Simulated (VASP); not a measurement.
# CoSn2 (I4/mcm) in VASP: further runs, part 3 of 3

VASP 6.6.1.

## Step 5: Relaxation of cell and atoms, PBEsol, target pressure 1 GPa, at which the enthalpy is minimised

This run uses another cell than the first one, of 17.56 Å³/atom.

Input file INCAR:

```
PREC     = Accurate       # precision mode
ENCUT    = 600            # plane-wave cutoff, eV
EDIFF    = 1E-6           # SCF threshold, eV
ISMEAR   = 0              # smearing method
SIGMA    = 0.1            # smearing width, eV
LREAL    = False          # projectors in reciprocal space
LASPH    = True           # aspherical terms in the spheres
NELM     = 60             # most SCF steps
ALGO     = Fast           # electronic algorithm
ISIF     = 3              # what is computed and relaxed
LWAVE    = False          # write WAVECAR
LCHARG   = False          # write CHGCAR
GGA      = PS             # functional
IBRION   = 2              # ionic algorithm
NSW      = 70             # ionic steps
EDIFFG   = -0.008         # ionic threshold
PSTRESS  = 10.0
```

Input file KPOINTS:

```
Automatic mesh
0
Gamma
  8 8 8
```

Input file POSCAR:

```
CoSn2
1.0
   -3.1295497609      3.1295497609      2.6899606821
    3.1295497609     -3.1295497609      2.6899606821
    3.1295497609      3.1295497609     -2.6899606821
Co Sn
2 4
Direct
    0.2500000000      0.2500000000      0.0000000000
    0.7500000000      0.7500000000      0.0000000000
    0.6663276329      0.1663276329      0.8326552658
    0.1663276329      0.3336723671      0.5000000000
    0.3336723671      0.8336723671      0.1673447342
    0.8336723671      0.6663276329      0.5000000000
```

Potentials or basis: VASP PAW PBE potentials, release 64 (Co, Sn_d).

On the command line:

```sh
$ cat potpaw_PBE.64/Co/POTCAR potpaw_PBE.64/Sn_d/POTCAR > POTCAR
$ mpirun -np 1 vasp_std > vasp.out
```

OUTCAR:

```text
PREC = Accurate
   ENCUT = 600
   EDIFF = 1E-6
   ISMEAR = 0
   LREAL = False
   LASPH = True
   NELM = 60
   ISIF = 3
   GGA = PS
   IBRION = 2
   NSW = 70
   EDIFFG = -0.008
   PSTRESS = 10.0

 ion  position               nearest neighbor table
   1  0.250  0.250  0.000-   2 2.69   2 2.69   6 2.69   3 2.69   4 2.69   5 2.69   4 2.69   6 2.69
                             3 2.69   5 2.69
   2  0.750  0.750  0.000-   1 2.69   1 2.69   5 2.69   3 2.69   5 2.69   6 2.69   6 2.69   3 2.69
                             4 2.69   4 2.69
   3  0.666  0.166  0.833-   1 2.69   2 2.69   1 2.69   2 2.69   5 2.94   5 3.07   5 3.07   4 3.30
                             6 3.30   6 3.30   4 3.30   6 3.40   4 3.40   4 3.40   6 3.40
   4  0.166  0.334  0.500-   2 2.69   1 2.69   1 2.69   2 2.69   6 2.94   6 3.07   6 3.07   5 3.30
                             5 3.30   3 3.30   3 3.30   3 3.40   3 3.40   5 3.40   5 3.40
   5  0.334  0.834  0.167-   1 2.69   2 2.69   1 2.69   2 2.69   3 2.94   3 3.07   3 3.07   4 3.30
                             6 3.30   6 3.30   4 3.30   4 3.40   6 3.40   4 3.40   6 3.40
   6  0.834  0.666  0.500-   1 2.69   2 2.69   2 2.69   1 2.69   4 2.94   4 3.07   4 3.07   3 3.30
                             5 3.30   5 3.30   3 3.30   3 3.40   3 3.40   5 3.40   5 3.40

  LATTYP: Found a body centered tetragonal cell.
 ALAT       =     6.2590995218
 C/A-ratio  =     0.8595359996

  Lattice vectors:

 A1 = (  -3.1295497609,   3.1295497609,   2.6899606821)
 A2 = (   3.1295497609,  -3.1295497609,   2.6899606821)
 A3 = (   3.1295497609,   3.1295497609,  -2.6899606821)

Analysis of symmetry for initial positions (statically):
=====================================================================
 Subroutine PRICEL returns:
 Original cell was already a primitive cell.

 Routine SETGRP: Setting up the symmetry group for a
 body centered tetragonal supercell.

 Subroutine GETGRP returns: Found 16 space group operations
 (whereof  8 operations were pure point group operations)
 out of a pool of 16 trial point group operations.

The static configuration has the point symmetry C_4h.
 The point group associated with its full space group is D_4h.

Analysis of symmetry for dynamics (positions and initial velocities):
=====================================================================
 Subroutine PRICEL returns:
 Original cell was already a primitive cell.

 Routine SETGRP: Setting up the symmetry group for a
 body centered tetragonal supercell.

 Subroutine GETGRP returns: Found 16 space group operations
 (whereof  8 operations were pure point group operations)
 out of a pool of 16 trial point group operations.

The dynamic configuration has the point symmetry C_4h.
 The point group associated with its full space group is D_4h.

 Subroutine INISYM returns: Found 16 space group operations
 (whereof  8 operations are pure point group operations),
 and found     1 'primitive' translations

----------------------------------------------------------------------------------------

                                     Primitive cell

  volume of cell :     105.3828

  direct lattice vectors                    reciprocal lattice vectors
    -3.129549761  3.129549761  2.689960682     0.000000000  0.159767391  0.185876323
     3.129549761 -3.129549761  2.689960682     0.159767391  0.000000000  0.185876323
     3.129549761  3.129549761 -2.689960682     0.159767391  0.159767391  0.000000000
[... 75 lines left out ...]
   number of dos      NEDOS =    301   number of ions     NIONS =      6
   total plane-waves  NPLWV =  74088
   dimension x,y,z NGX =    42 NGY =   42 NGZ =   42
   dimension x,y,z NGXF=    84 NGYF=   84 NGZF=   84
   ions per type =               2   4
   NGX,Y,Z   is equivalent  to a cutoff of  13.48, 13.48, 13.48 a.u.
   NGXF,Y,Z  is equivalent  to a cutoff of  26.96, 26.96, 26.96 a.u.
 SYSTEM =  unknown system
   PREC   = accura    normal or accurate (medium, high low for compatibility)
   ISTART =      0    job   : 0-new  1-cont  2-samecut
   ICHARG =      2    charge: 1-file 2-atom 10-const
   ISPIN  =      1    spin polarized calculation?
   LNONCOLLINEAR =      F non collinear calculations
   LSORBIT =      F    spin-orbit coupling
   LASPH  =      T    aspherical Exc in radial PAW
   ENCUT  =  600.0 eV  44.10 Ry    6.64 a.u.  10.34 10.34 10.34*2*pi/ulx,y,z
   NELM   =     60;   NELMIN=  2; NELMDL= -5     # of ELM steps
   EDIFF  = 0.1E-05   stopping-criterion for ELM
   LREAL  =      F    real-space projection
   EDIFFG = -.8E-02   stopping-criterion for IOM
   NSW    =     70    number of steps for IOM
   IBRION =      2    ionic relax: 0-MD 1-quasi-New 2-CG
   NFREE  =      1    steps in history (QN), initial steepest desc. (CG)
   ISIF   =      3    stress and relaxation
   ISYM   =      2    0-nonsym 1-usesym 2-fastsym
   POTIM  = 0.5000    time-step for ionic-motion
   TEBEG  =    0.0;   TEEND  =   0.0 temperature during run
   PSTRESS=   10.0 pullay stress
   NELECT =      74.0000    total number of electrons
   NUPDOWN=      -1.0000    fix difference up-down
   EMIN   =  10.00;   EMAX   =-10.00  energy-range for DOS
   EFERMI =   0.00;   METHOD = LEGACY
   ISMEAR =     0;   SIGMA  =   0.10  broadening in eV -4-tet -1-fermi 0-gaus
   EFERMI_NEDOS =   21; number of points for ismear=-14 and -15
   IALGO  =     68    algorithm
   IMIX   =      4    mixing-type and parameters
     AMIX     =   0.40;   BMIX     =  1.00
     AMIX_MAG =   1.60;   BMIX_MAG =  1.00
  volume/ion in A,a.u.               =      17.56       118.53
  Fermi-wavevector in a.u.,A,eV,Ry     =   1.455109  2.749757 28.808189  2.117342
  Thomas-Fermi vector in A             =   2.572182
   LORBIT       =      0    0 simple, 1 ext, 2 COOP (PROOUT), +10 PAW based schemes
   GGA     = PS    functional components
   LHFCALC =     F    Hartree Fock is set to
   AEXX    =    0.0000 exact exchange contribution
   IVDW    =     0    specifies the selected vdW correction
   LEPSILON=     F    determine dielectric tensor
   LRPA    =     F    only Hartree local field effects (RPA)
 conjugate gradient relaxation of ions
 non-spin polarized calculation
 RMM-DIIS sequential band-by-band and
 Gauss-broadening in eV      SIGMA  =   0.10
  energy-cutoff  :      600.00
  volume of cell :      105.38
 maximum number of plane-waves:      3555
 NGX is ok and might be reduce to    42
   NGX = 21   NGY = 21   NGZ = 21

--------------------------------------- Ionic step        1  -------------------------------------------

 number of electron      73.9999995 magnetization

 Free energy of the ion-electron system (eV)
  ---------------------------------------------------
  ext. energy  EPLUGINS =         0.00000000
  ---------------------------------------------------
  free energy    TOTEN  =       -33.29506011 eV

  energy without entropy =      -33.27930065  energy(sigma->0) =      -33.28718038

------------------------ aborting loop because EDIFF is reached ----------------------------------------

  FORCE on cell =-STRESS in cart. coord.  units (eV):
  Direction    XX          YY          ZZ          XY          YZ          ZX
  --------------------------------------------------------------------------------------
  -------------------------------------------------------------------------------------
  Total        0.7797006      0.7797006      0.7908848      0.0000000      0.0000000      0.0000000
  in kB       11.8541056     11.8541056     12.0241439      0.0000000      0.0000000      0.0000000
  external PRESSURE =       1.9107850 kB  Pullay stress =      10.0000000 kB
[... 71 lines left out ...]
--------------------------------------- Ionic step        3  -------------------------------------------

 number of electron      73.9999997 magnetization

 Free energy of the ion-electron system (eV)
  ---------------------------------------------------
  ext. energy  EPLUGINS =         0.00000000
  ---------------------------------------------------
  free energy    TOTEN  =       -33.29620082 eV

  energy without entropy =      -33.28039746  energy(sigma->0) =      -33.28829914

 E-fermi :  10.9965     XC(G=0): -12.1476

 val. band max:       10.9723658496   @ k =   0.2500   0.0000  -0.0000
 cond. band min:      11.0068782040   @ k =  -0.2500   0.2500   0.1250
 fundamental gap:      0.0345123544
 Fermi energy:        10.9964596627

 k-point     1 :       0.0000    0.0000    0.0000
  band No.  band energies     occupation
      1     -10.5174      2.00000
      2     -10.4884      2.00000
      3     -10.4626      2.00000
      4     -10.4607      2.00000
      5     -10.4607      2.00000
      6     -10.4604      2.00000
[... 1117 lines left out ...]
     43      15.1075      0.00000
     44      15.1082      0.00000

 [... further k-points ...]

------------------------ aborting loop because EDIFF is reached ----------------------------------------

  FORCE on cell =-STRESS in cart. coord.  units (eV):
  Direction    XX          YY          ZZ          XY          YZ          ZX
  --------------------------------------------------------------------------------------
  -------------------------------------------------------------------------------------
  Total        0.6375696      0.6375696      0.6440904      0.0000000     -0.0000000      0.0000000
  in kB        9.6779768      9.6779768      9.7769590      0.0000000     -0.0000000      0.0000000
  external PRESSURE =      -0.2890291 kB  Pullay stress =      10.0000000 kB
[... 25 lines left out ...]
  energy  without entropy=      -33.2803974584  energy(sigma->0) =      -33.28829914

  enthalpy is  TOTEN    =       -32.6374168264 eV   P V=        0.6587839909

 reached required accuracy - stopping structural energy minimisation
```

It took 7.6 min on 1 thread of AMD EPYC 9R45 (Zen 5), shared host; peak memory 0.42 GiB.

Results:

```yaml
Free_energy: -33.2962 eV
Relaxed_volume: 17.59 Å³/atom
Relaxed_cell: a = 5.182 Å, b = 5.182 Å, c = 5.182 Å, α = 105.65°, β = 105.65°, γ = 117.42°
Space_group_after_relaxing_to_0.1_Å: I4/mcm (No. 140)
Energy_change_on_relaxing_the_run_minimises_the_enthalpy: -0.2 meV/atom
Ionic_steps: 3
Pressure_after_relaxing: 1.0 GPa
Largest_force_after_relaxing: 0.004 eV/Å
Band_gap_on_the_k_mesh: zero (bands 37 and 38 overlap by 1.68 eV)
```

Forces in eV/Å, atoms in the order of the input:
```
Co   0.000  0.000  0.000
Co   0.000  0.000  0.000
Sn  -0.003 -0.003  0.000
Sn   0.003 -0.003  0.000
Sn   0.003  0.003  0.000
Sn  -0.003  0.003  0.000
```

Step by step:
```
step  energy change (eV)  largest force (eV/Å)  pressure (GPa)  volume (Å³)
   1              0.0000                0.0051            1.19       105.38
   2             -0.0020                0.0026            0.82       105.70
   3             -0.0011                0.0036            0.97       105.55
```

Final structure:
```cif
data_structure
_symmetry_space_group_name_H-M 'P 1'
_symmetry_Int_Tables_number 1
_cell_length_a 5.1819
_cell_length_b 5.1819
_cell_length_c 5.1819
_cell_angle_alpha 105.651
_cell_angle_beta 105.651
_cell_angle_gamma 117.417
_cell_volume 105.55
loop_
_atom_site_label
_atom_site_type_symbol
_atom_site_fract_x
_atom_site_fract_y
_atom_site_fract_z
_atom_site_occupancy
Co1 Co 0.25000 0.25000 0.00000 1
Co2 Co 0.75000 0.75000 0.00000 1
Sn1 Sn 0.66631 0.16631 0.83263 1
Sn2 Sn 0.16631 0.33369 0.50000 1
Sn3 Sn 0.33369 0.83369 0.16737 1
Sn4 Sn 0.83369 0.66631 0.50000 1
```

Caveat: the cell is relaxed towards a set pressure, so the run minimises the enthalpy, not the energy; the PAW data sets were made with another functional, which shifts forces and pressure a little; spin-orbit coupling is left out, which moves the levels of the heavy elements; the run has no spin polarisation. Spin polarisation is off, so any magnetic state and its effect on volume and gap are missing.

## Step 6: Summary

```csv
cell,k mesh,gap on the mesh (eV),pressure (GPa)
"relaxed to 25 GPa from a = 4.938 Å, angles 105.6, 105.6, 117.5°, 6 atoms, atomic positions A",10 × 10 × 10,none,25.0
"relaxed to 12 GPa from a = 5.050 Å, angles 105.6, 105.6, 117.5°, 6 atoms, atomic positions B",8 × 8 × 8,none,12.0
"relaxed to 4 GPa from a = 5.141 Å, angles 105.6, 105.6, 117.4°, 6 atoms, atomic positions C",8 × 8 × 8,none,3.9
"relaxed to 1 GPa from a = 5.179 Å, angles 105.6, 105.6, 117.4°, 6 atoms, atomic positions D",8 × 8 × 8,none,1.0
```

Alike in all rows: task relaxation of cell and atoms; level PBEsol; potentials or basis VASP PAW PBE potentials, release 64 (Co, Sn_d); no spin polarisation; cutoff (eV) 600; smearing gaussian 0.1 eV.

Caveats: the cell is relaxed towards a set pressure, so the run minimises the enthalpy, not the energy; the PAW data sets were made with another functional, which shifts forces and pressure a little; spin-orbit coupling is left out, which moves the levels of the heavy elements; the run has no spin polarisation.

Total energies depend on the potentials used, so only differences within one code and one set of settings carry meaning.

The gap in the log of VASP goes by the Fermi energy; the results here count the filled bands.